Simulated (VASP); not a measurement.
# MoSe2 in VASP: a series of runs

MoSe2 is run at these levels: PBE+D3(BJ); tasks: single point.

Everything below comes from runs of VASP 6.6.1. Logs are shortened: lines on timing, memory, paths and dates and some standing lists are left out, and cuts for length are marked.

**1. The cell of the first run**

The cell holds a slab with vacuum, 3 atoms: a = 3.370 Å, b = 3.370 Å, c = 32.683 Å, α = 90.00°, β = 90.00°, γ = 120.00°.

**2. Single point, PBE+D3(BJ)**

Input file INCAR:

```
ALGO = Normal
DIPOL = 0.5 0.5 0.500
EDIFF = 1E-6
ENCUT = 400
GGA = PE
GGA_COMPAT = F
IDIPOL = 3
ISIF = 2
ISMEAR = 0
IVDW = 12
LASPH = T
LCHARG = F
LDIPOL = T
LREAL = F
LWAVE = F
NBANDS = 20
NELM = 120
NELMDL = -8
PREC = Accurate
SIGMA = 0.02
```

Input file KPOINTS:

```
k-points
0
Gamma
  9 9 1
```

Input file POSCAR:

```
MoSe2
1.0
    3.3700000000      0.0000000000      0.0000000000
   -1.6850000000      2.9185056108      0.0000000000
    0.0000000000      0.0000000000     32.6832869434
Se Mo
2 1
Direct
    0.3333333333      0.6666666667      0.4460772329
    0.3333333333      0.6666666667      0.5538999254
    0.0000000000      0.0000000000      0.4999876001
```

Potentials or basis: VASP PAW PBE potentials, release 64 (Se, Mo_sv).

Run with:

```sh
$ cat potpaw_PBE.64/Se/POTCAR potpaw_PBE.64/Mo_sv/POTCAR > POTCAR
$ mpirun -np 1 vasp_std > vasp.out
```

OUTCAR:

```text
EDIFF = 1E-6
   ENCUT = 400
   GGA = PE
   ISIF = 2
   ISMEAR = 0
   IVDW = 12
   LASPH = T
   LREAL = F
   NELM = 120
   NELMDL = -8
   PREC = Accurate
 IVDW          = 12

 ion  position               nearest neighbor table
   1  0.333  0.667  0.446-   3 2.62   3 2.62   3 2.62
   2  0.333  0.667  0.554-   3 2.62   3 2.62   3 2.62
   3  0.000  0.000  0.500-   1 2.62   1 2.62   1 2.62   2 2.62   2 2.62   2 2.62

  LATTYP: Found a hexagonal cell.
 ALAT       =     3.3700000000
 C/A-ratio  =     9.6983047310

  Lattice vectors:

 A1 = (   3.3700000000,   0.0000000000,   0.0000000000)
 A2 = (  -1.6850000000,   2.9185056108,   0.0000000000)
 A3 = (   0.0000000000,   0.0000000000,  32.6832869434)

Analysis of symmetry for initial positions (statically):
=====================================================================
 Subroutine PRICEL returns:
 Original cell was already a primitive cell.

 Routine SETGRP: Setting up the symmetry group for a
 hexagonal supercell.

 Subroutine GETGRP returns: Found 12 space group operations
 (whereof  6 operations were pure point group operations)
 out of a pool of 24 trial point group operations.

The static configuration has the point symmetry C_3v.
 The point group associated with its full space group is D_3h.

Analysis of symmetry for dynamics (positions and initial velocities):
=====================================================================
 Subroutine PRICEL returns:
 Original cell was already a primitive cell.

 Routine SETGRP: Setting up the symmetry group for a
 hexagonal supercell.

 Subroutine GETGRP returns: Found 12 space group operations
 (whereof  6 operations were pure point group operations)
 out of a pool of 24 trial point group operations.

The dynamic configuration has the point symmetry C_3v.
 The point group associated with its full space group is D_3h.

 Subroutine INISYM returns: Found 12 space group operations
 (whereof  6 operations are pure point group operations),
 and found     1 'primitive' translations

----------------------------------------------------------------------------------------

                                     Primitive cell

  volume of cell :     321.4520

  direct lattice vectors                    reciprocal lattice vectors
     3.370000000  0.000000000  0.000000000     0.296735905  0.171320555  0.000000000
    -1.685000000  2.918505611  0.000000000     0.000000000  0.342641109  0.000000000
     0.000000000  0.000000000 32.683286943     0.000000000  0.000000000  0.030596678

  length of vectors
     3.370000000  3.370000000 32.683286943     0.342641109  0.342641109  0.030596678

  position of ions in fractional coordinates (direct lattice)
     0.333333333  0.666666667  0.446077233
     0.333333333  0.666666667  0.553899925
     0.000000000  0.000000000  0.499987600

  ion indices of the primitive-cell ions
   primitive index   ion index
                 1           1
                 2           2
                 3           3

----------------------------------------------------------------------------------------

 KPOINTS: k-points

Automatic generation of k-mesh.
 Grid dimensions read from file:
 generate k-points for:    9    9    1

 Generating k-lattice:

  Cartesian coordinates                     Fractional coordinates (reciprocal lattice)
     0.032970656  0.019035617  0.000000000     0.111111111  0.000000000  0.000000000
     0.000000000  0.038071234  0.000000000     0.000000000  0.111111111  0.000000000
     0.000000000  0.000000000  0.030596678     0.000000000  0.000000000  1.000000000

  Length of vectors
     0.038071234  0.038071234  0.030596678

  Shift w.r.t. Gamma in fractional coordinates (k-lattice)
     0.000000000  0.000000000  0.000000000

 Subroutine IBZKPT returns following result:
 ===========================================

 Found     12 irreducible k-points:

 Following reciprocal coordinates:
            Coordinates               Weight
  0.000000  0.000000  0.000000      1.000000
  0.111111  0.000000  0.000000      6.000000
  0.222222 -0.000000  0.000000      6.000000
  0.333333  0.000000  0.000000      6.000000
  0.444444 -0.000000  0.000000      6.000000
  0.111111  0.111111  0.000000      6.000000
  0.222222  0.111111  0.000000     12.000000
  0.333333  0.111111  0.000000     12.000000
  0.444444  0.111111  0.000000      6.000000
  0.222222  0.222222  0.000000      6.000000
  0.333333  0.222222  0.000000     12.000000
  0.333333  0.333333  0.000000      2.000000
   k-points           NKPTS =     12   k-points in BZ     NKDIM =     12   number of bands    NBANDS=     20
   number of dos      NEDOS =    301   number of ions     NIONS =      3
   total plane-waves  NPLWV = 124416
   dimension x,y,z NGX =    24 NGY =   24 NGZ =  216
   dimension x,y,z NGXF=    48 NGYF=   48 NGZF=  432
   ions per type =               2   1
   NGX,Y,Z   is equivalent  to a cutoff of  11.84, 11.84, 10.99 a.u.
   NGXF,Y,Z  is equivalent  to a cutoff of  23.68, 23.68, 21.97 a.u.
 SYSTEM =  unknown system
   PREC   = accura    normal or accurate (medium, high low for compatibility)
   ISTART =      0    job   : 0-new  1-cont  2-samecut
   ICHARG =      2    charge: 1-file 2-atom 10-const
   ISPIN  =      1    spin polarized calculation?
   LNONCOLLINEAR =      F non collinear calculations
   LSORBIT =      F    spin-orbit coupling
   LASPH  =      T    aspherical Exc in radial PAW
   ENCUT  =  400.0 eV  29.40 Ry    5.42 a.u.   5.50  5.50 53.30*2*pi/ulx,y,z
   NELM   =    120;   NELMIN=  2; NELMDL= -8     # of ELM steps
   EDIFF  = 0.1E-05   stopping-criterion for ELM
   LREAL  =      F    real-space projection
   EDIFFG = 0.1E-04   stopping-criterion for IOM
   NSW    =      0    number of steps for IOM
   IBRION =     -1    ionic relax: 0-MD 1-quasi-New 2-CG
   NFREE  =      0    steps in history (QN), initial steepest desc. (CG)
   ISIF   =      2    stress and relaxation
   ISYM   =      2    0-nonsym 1-usesym 2-fastsym
   POTIM  = 0.5000    time-step for ionic-motion
   TEBEG  =    0.0;   TEEND  =   0.0 temperature during run
   PSTRESS=    0.0 pullay stress
   NELECT =      26.0000    total number of electrons
   NUPDOWN=      -1.0000    fix difference up-down
   EMIN   =  10.00;   EMAX   =-10.00  energy-range for DOS
   EFERMI =   0.00;   METHOD = LEGACY
   ISMEAR =     0;   SIGMA  =   0.02  broadening in eV -4-tet -1-fermi 0-gaus
   EFERMI_NEDOS =   21; number of points for ismear=-14 and -15
   IALGO  =     38    algorithm
   IMIX   =      4    mixing-type and parameters
     AMIX     =   0.40;   BMIX     =  1.00
     AMIX_MAG =   1.60;   BMIX_MAG =  1.00
  volume/ion in A,a.u.               =     107.15       723.09
  Fermi-wavevector in a.u.,A,eV,Ry     =   0.707990  1.337907  6.819921  0.501250
  Thomas-Fermi vector in A             =   1.794186
   LORBIT       =      0    0 simple, 1 ext, 2 COOP (PROOUT), +10 PAW based schemes
   GGA     = PE    functional components
   LHFCALC =     F    Hartree Fock is set to
   AEXX    =    0.0000 exact exchange contribution
   IVDW    =    12    specifies the selected vdW correction
   LEPSILON=     F    determine dielectric tensor
   LRPA    =     F    only Hartree local field effects (RPA)
 non-spin polarized calculation
 Gauss-broadening in eV      SIGMA  =   0.02
  energy-cutoff  :      400.00
  volume of cell :      321.45
 maximum number of plane-waves:      5951
 NGX is ok and might be reduce to    24
   NGX = 11   NGY = 11   NGZ =107

 dipolmoment           0.000000      0.000000      0.000000 electrons x Angstroem

 number of electron      26.0000001 magnetization

 dipolmoment           0.000000      0.000000     -0.000453 electrons x Angstroem

 Free energy of the ion-electron system (eV)
  ---------------------------------------------------
  ext. energy  EPLUGINS =         0.00000000
  ---------------------------------------------------
  free energy    TOTEN  =       -19.80323140 eV

  energy without entropy =      -19.80323140  energy(sigma->0) =      -19.80323140

 E-fermi :  -2.8949     XC(G=0):  -2.4483

 val. band max:       -3.0881705877   @ k =   0.3333   0.3333   0.0000
 cond. band min:      -1.7153319685   @ k =   0.2222   0.1111   0.0000
 fundamental gap:      1.3728386191
 Fermi energy:        -2.8948628164

 k-point     1 :       0.0000    0.0000    0.0000
  band No.  band energies     occupation
      1     -64.0849      2.00000
      2     -38.1846      2.00000
      3     -38.0427      2.00000
      4     -38.0427      2.00000
      5     -16.9055      2.00000
      6     -16.1576      2.00000
[... 12 lines left out ...]
     19       1.7688      0.00000
     20       2.1503      0.00000

 k-point     2 :       0.1111    0.0000    0.0000
  band No.  band energies     occupation
      1     -64.0830      2.00000
      2     -38.1803      2.00000
      3     -38.0651      2.00000
      4     -38.0480      2.00000
      5     -16.7578      2.00000
      6     -16.0658      2.00000
[... 12 lines left out ...]
     19       1.9988      0.00000
     20       2.3875      0.00000

 k-point     3 :       0.2222   -0.0000    0.0000
  band No.  band energies     occupation
      1     -64.0781      2.00000
      2     -38.1693      2.00000
      3     -38.1214      2.00000
      4     -38.0612      2.00000
      5     -16.3526      2.00000
      6     -15.8151      2.00000
[... 12 lines left out ...]
     19       2.6347      0.00000
     20       3.0423      0.00000

 k-point     4 :       0.3333    0.0000    0.0000
  band No.  band energies     occupation
      1     -64.0726      2.00000
      2     -38.1851      2.00000
      3     -38.1569      2.00000
      4     -38.0763      2.00000
      5     -15.8170      2.00000
      6     -15.4896      2.00000
[... 12 lines left out ...]
     19       3.5578      0.00000
     20       3.5651      0.00000

 k-point     5 :       0.4444   -0.0000    0.0000
  band No.  band energies     occupation
      1     -64.0690      2.00000
      2     -38.2260      2.00000
      3     -38.1487      2.00000
      4     -38.0860      2.00000
      5     -15.4021      2.00000
      6     -15.2456      2.00000
[... 12 lines left out ...]
     19       3.7261      0.00000
     20       4.0476      0.00000

 k-point     6 :       0.1111    0.1111    0.0000
  band No.  band energies     occupation
      1     -64.0796      2.00000
      2     -38.1727      2.00000
      3     -38.1024      2.00000
      4     -38.0593      2.00000
      5     -16.4808      2.00000
      6     -15.8939      2.00000
[... 12 lines left out ...]
     19       2.4307      0.00000
     20       2.8293      0.00000

 k-point     7 :       0.2222    0.1111    0.0000
  band No.  band energies     occupation
      1     -64.0744      2.00000
      2     -38.1609      2.00000
      3     -38.1579      2.00000
      4     -38.0780      2.00000
      5     -16.0054      2.00000
      6     -15.6015      2.00000
[... 12 lines left out ...]
     19       3.2318      0.00000
     20       3.6919      0.00000

 k-point     8 :       0.3333    0.1111    0.0000
  band No.  band energies     occupation
      1     -64.0698      2.00000
      2     -38.2058      2.00000
      3     -38.1506      2.00000
      4     -38.0948      2.00000
      5     -15.5138      2.00000
      6     -15.3057      2.00000
[... 12 lines left out ...]
     19       3.8459      0.00000
     20       4.1902      0.00000

 k-point     9 :       0.4444    0.1111    0.0000
  band No.  band energies     occupation
      1     -64.0680      2.00000
      2     -38.2246      2.00000
      3     -38.1465      2.00000
      4     -38.1014      2.00000
      5     -15.2920      2.00000
      6     -15.1756      2.00000
[... 12 lines left out ...]
     19       4.3812      0.00000
     20       4.7204      0.00000

 k-point    10 :       0.2222    0.2222    0.0000
  band No.  band energies     occupation
      1     -64.0702      2.00000
      2     -38.1887      2.00000
      3     -38.1513      2.00000
      4     -38.1076      2.00000
      5     -15.5609      2.00000
      6     -15.3290      2.00000
[... 12 lines left out ...]
     19       3.8609      0.00000
     20       4.1178      0.00000

 k-point    11 :       0.3333    0.2222    0.0000
  band No.  band energies     occupation
      1     -64.0674      2.00000
      2     -38.2035      2.00000
      3     -38.1451      2.00000
      4     -38.1320      2.00000
      5     -15.2322      2.00000
      6     -15.1289      2.00000
[... 12 lines left out ...]
     19       4.3579      0.00000
     20       4.9896      0.00000

 k-point    12 :       0.3333    0.3333    0.0000
  band No.  band energies     occupation
      1     -64.0665      2.00000
      2     -38.1836      2.00000
      3     -38.1658      2.00000
      4     -38.1429      2.00000
      5     -15.1174      2.00000
      6     -15.0544      2.00000
[... 12 lines left out ...]
     19       3.3054      0.00000
     20       5.5613      0.00000

------------------------ aborting loop because EDIFF is reached ----------------------------------------

 vacuum level on the upper side and lower side of the slab       (xc-potential included)        -0.087        -0.078

 Edisp (eV)   -0.96814

 E8    (eV) :    -0.4449

  FORCE on cell =-STRESS in cart. coord.  units (eV):
  Direction    XX          YY          ZZ          XY          YZ          ZX
  --------------------------------------------------------------------------------------
  -------------------------------------------------------------------------------------
  Total      -3.83562    -3.83562    -5.71622     0.00000     0.00000     0.00000
  in kB     -19.11744   -19.11744   -28.49073     0.00000     0.00000     0.00000
  external pressure =      -22.24 kB  Pullay stress =        0.00 kB

 VOLUME and BASIS-vectors are now :
 -----------------------------------------------------------------------------
  energy-cutoff  :      400.00
  volume of cell :      321.45
      direct lattice vectors                 reciprocal lattice vectors
     3.370000000  0.000000000  0.000000000     0.296735905  0.171320555  0.000000000
    -1.685000000  2.918505611  0.000000000     0.000000000  0.342641109  0.000000000
     0.000000000  0.000000000 32.683286943     0.000000000  0.000000000  0.030596678

 POSITION                                       TOTAL-FORCE (eV/Angst)
 -----------------------------------------------------------------------------------
     -0.00000      1.94567     14.57927         0.000000     -0.000000      1.588895
     -0.00000      1.94567     18.10327         0.000000     -0.000000     -1.588895
      0.00000      0.00000     16.34124        -0.000000      0.000000      0.000000
 -----------------------------------------------------------------------------------
    total drift:                                0.000000     -0.000000     -0.048685

  FREE ENERGIE OF THE ION-ELECTRON SYSTEM (eV)
  ---------------------------------------------------
  free  energy   TOTEN  =       -20.7713719892 eV

  energy  without entropy=      -20.7713719892  energy(sigma->0) =      -20.77137199

 vacuum level on the upper side and lower side of the slab         2.122         2.130
```

Wall time 74 s (1 thread of Intel Xeon Platinum 8559C (Emerald Rapids), shared host); peak memory 0.37 GiB.

What came out:

```yaml
Free_energy: -20.7714 eV
Largest_force: 1.589 eV/Å
Band_gap_on_the_k_mesh: 1.37 eV (least direct gap 1.42 eV)
Dispersion_energy_per_atom: -0.323 eV
```

Forces on the atoms (eV/Å):
```
Se   0.000  0.000  1.589
Se   0.000  0.000 -1.589
Mo   0.000  0.000  0.000
```

Levels at points of the mesh, in eV from the valence-band top:
```
           k point  band 9  band 10  band 11  band 12  band 13  band 14  band 15  band 16  band 17  band 18
(0.00, 0.00, 0.00)   -1.79    -1.79    -0.95    -0.95    -0.44     2.55     2.55     2.64     2.64     4.41
```

**3. Single point, PBE+D3(BJ)**

Input file INCAR:

```
PREC = Accurate ; ENCUT = 400
EDIFF = 1E-6 ; ISMEAR = 0
SIGMA = 0.02 ; LREAL = False
LASPH = True ; NELM = 120
ALGO = Normal ; ISIF = 2
LWAVE = False ; LCHARG = False
LDIPOL = True ; IDIPOL = 3
DIPOL = 0.5 0.5 0.500 ; GGA = PE
IVDW = 12 ; NBANDS = 20
GGA_COMPAT = False ; NELMDL = -8
```

Input file KPOINTS:

```
regular mesh
0
Gamma
  9 9 1
```

Input file POSCAR:

```
MoSe2
1.0
    3.3700000000      0.0000000000      0.0000000000
   -1.6850000000      2.9185056108      0.0000000000
    0.0000000000      0.0000000000     32.6832869434
Se Mo
2 1
Direct
    0.3333333333      0.6666666667      0.4505137511
    0.3333333333      0.6666666667      0.5494634071
    0.0000000000      0.0000000000      0.4999876807
```

Potentials or basis: VASP PAW PBE potentials, release 64 (Se, Mo_sv).

Run with:

```sh
$ cat potpaw_PBE.64/Se/POTCAR potpaw_PBE.64/Mo_sv/POTCAR > POTCAR
$ mpirun -np 1 vasp_std > vasp.out
```

Run time: 74 s. Hardware: 1 thread of Intel Xeon Platinum 8559C (Emerald Rapids), shared host; peak memory 0.37 GiB.

The run converged. Its results:

```
Free energy                : -20.9484 eV
Largest force              : 0.511 eV/Å
Band gap on the k mesh     : 1.20 eV (least direct gap 1.26 eV)
Dispersion energy per atom : -0.333 eV
```

Forces in eV/Å, atoms in the order of the input:
```
Se   0.000  0.000 -0.511
Se   0.000  0.000  0.511
Mo   0.000  0.000  0.000
```

Levels at points of the mesh, in eV from the valence-band top:
```
           k point  band 10  band 11  band 12  band 13  band 14  band 15  band 16  band 17
(0.00, 0.00, 0.00)    -1.54    -1.37    -1.37     0.00     2.74     2.74     3.07     3.07
```
